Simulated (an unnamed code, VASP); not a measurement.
ZnSe: VASP beside the unnamed code

```xyz
2
Lattice="0.0469 2.8496 2.8496 2.8496 0.0469 2.8496 2.8496 2.8496 0.0469" Properties=species:S:1:pos:R:3 pbc="T T T"
Zn    0.0000    0.0000    0.0000
Se    1.4365    1.4365    1.4365
```

Change from the starting cell: strained cell.

Alike in both runs: task relaxation of the atoms; functional PBEsol; k mesh 9 × 9 × 9; occupations gaussian, width 0.02 eV; no spin polarisation.

|  | VASP | unnamed code |
| --- | --- | --- |
| version | VASP 6.6.1 | unnamed code |
| potentials or method | VASP PAW PBE potentials, release 64 (Zn, Se), cutoff 450 eV | scalar-relativistic, plane waves, PAW |
| valence electrons in the cell | 18 | 28 |

|  | VASP | unnamed code | unnamed code less VASP |
| --- | --- | --- | --- |
| gap on the k mesh at the Fermi level, each at its own relaxed structure (eV) | 1.14 | 1.14 | -0.007 |

VASP's potentials were made for PBE, not for PBEsol, and the unnamed code warns of the same on its side. VASP's potentials hold 18 valence electrons a cell and the unnamed code's 28, so a difference there can come from the potentials and not from the codes. The unnamed code's warnings: stress scf threshold loose.

Run times:

|  | VASP | unnamed code |
| --- | --- | --- |
| wall time | not given | 9 s |
| run on | 1 core | 4 threads |
| processor | virtual AMD Turin | Arm Neoverse V1 |
| launch command | `mpirun -np 1 vasp_std > vasp.out` | `dft run input.yaml --threads 4 --pin off --max-ram 10240MiB --backend cpu --events-out ev --progress --plain --runs-dir out` |

Each time is that of a single run on a shared host, so it is rough. The unnamed code's time covers its whole relaxation, of 4 steps. The unnamed code was a development build. These times show the scale of the cost.
